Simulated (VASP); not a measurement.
## Si2Mo: single point with PBEsol

Si2Mo:

```
Si Mo
1.0
    -1.65165    1.65165    4.05738
     1.65165   -1.65165    4.05738
     1.65165    1.65165   -4.05738
Si Mo
2 1
Direct
  0.33300 0.33300 0.00000
  0.66700 0.66700 0.00000
  0.00000 0.00000 0.00000
```

```json
{
  "Program": "VASP 6.6.1",
  "Task": "single point",
  "Functional": "PBEsol",
  "Potentials or basis": "VASP PAW PBE potentials, release 64 (Si, Mo_sv)",
  "Cutoff": "520 eV",
  "k mesh": "15 × 15 × 15",
  "Occupations": "fermi-dirac, width 0.1 eV",
  "Spin": "no spin polarisation",
  "Dipole correction": "no",
  "Further INCAR settings": "ALGO = Normal; EDIFF = 1e-07; NBANDS = 18"
}
```

- Pressure: -18.6 GPa
- Largest force: 0.442 eV/Å
- Band gap on the k mesh: zero (bands 11 and 12 overlap by 0.91 eV)

Forces on the atoms (eV/Å):
```
Si   0.000  0.000  0.442
Si   0.000  0.000 -0.442
Mo   0.000  0.000  0.000
```

Stress tensor (GPa, compression positive):
```
-17.58   0.00   0.00
  0.00 -17.58   0.00
  0.00   0.00 -20.59
```

Levels at points of the mesh, in eV from the Fermi level:
| k point | band 9 | band 10 | band 11 | band 12 | band 13 | band 14 |
| --- | --- | --- | --- | --- | --- | --- |
| (0.00, 0.00, 0.00) | -2.38 | -2.38 | 0.39 | 2.55 | 3.40 | 3.40 |

Wall time 2.8 min on 1 thread of Intel(R) Xeon(R) 6975P-C (Granite Rapids), with other jobs on the host, peak memory 0.35 GiB.

Caveat: the cell stands under tension; the PAW data sets were made with another functional, which shifts forces and pressure a little.
